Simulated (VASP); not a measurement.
YPb3, 4 atoms in the cell. It takes space group P4/mmm (No. 123, tetragonal). The conventional cell has a = 4.823 Å, b = 4.823 Å, c = 4.919 Å, α = 90.00°, β = 90.00°, γ = 90.00°. Within 4.5 Å of Y (site symmetry 4/mmm) lie 12 Pb at 3.41 to 3.44 Å. Within 4.5 Å of Pb (site symmetry mmm) lie 8 Pb at 3.41 to 3.44 Å and 4 Y at 3.44 Å. Pb (site symmetry 4/mmm) has 4 Y at 3.41 Å and 8 Pb at 3.44 Å within 4.5 Å.  This cell differs from its parent crystal: zz strain of +2 %.

```yaml
Program: VASP 6.6.1
Task: single point
Functional: PBEsol
Potentials_or_basis: VASP PAW PBE potentials, release 64 (Y_sv, Pb_d)
Cutoff: 520 eV
k_mesh: 8 × 8 × 8
Occupations: fermi-dirac, width 0.08 eV
Spin: no spin polarisation
Dipole_correction: no
Further_INCAR_settings: ALGO = Normal; EDIFF = 1e-06; NBANDS = 34
```

Potentials or basis: VASP PAW PBE potentials, release 64 (Y_sv, Pb_d).

Run with:

```bash
$ cat potpaw_PBE.64/Y_sv/POTCAR potpaw_PBE.64/Pb_d/POTCAR > POTCAR
$ mpirun -np 1 vasp_std > vasp.out
```

Hardware: 1 thread of Intel(R) Xeon(R) Platinum 8259CL CPU @ 2.50GHz (Skylake/Cascade Lake), with other jobs on the host.

Q: How long does it take, and how much memory?

A: It took 4.3 min on 1 thread of Intel(R) Xeon(R) Platinum 8259CL CPU @ 2.50GHz (Skylake/Cascade Lake) (shared host), peak memory 0.41 GiB. Counts: scf iterations 15, k points 75.
